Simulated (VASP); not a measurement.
Runs of VASP 6.6.1 on BaTe. The structure is that of space group I4/mmm (No. 139), or close to it. The cells are those of the table. 

| cell | gap on the mesh (eV) | pressure (GPa) |
| --- | --- | --- |
| a = 5.147, b = 5.147, c = 6.939 Å, 4 atoms | 1.59 | -0.7 |
| a = 5.222, b = 5.222, c = 6.976 Å, 4 atoms | (a) | -1.4 |
| a = 5.147, b = 5.147, c = 7.005 Å, 4 atoms | 1.62 | -0.9 |
| a = 5.222, b = 5.222, c = 6.876 Å, 4 atoms | 1.59 | -0.9 |

Alike in all rows: task single point; level PBE; potentials or basis VASP PAW PBE potentials, release 64 (Ba_sv, Te); no spin polarisation; k mesh 6 × 6 × 4; cutoff (eV) 520; smearing gaussian 0.02 eV.

**Question.** Estimate the missing entries.

**Answer.** (a) 1.64.

Caveats: spin-orbit coupling is left out, which moves the levels of the heavy elements.

A k mesh can miss the band edges, and the runs leave out spin-orbit coupling on Ba, Te.

Cost: 4 timed runs behind this (PBE single point; inputs of 4 atoms) needed 3.4 to 4.3 min of wall time each, on one MPI rank of Intel Xeon 8259CL. Launch command: `mpirun -np 1 vasp_std > vasp.out`. The hosts were shared with other jobs, which can slow a run.
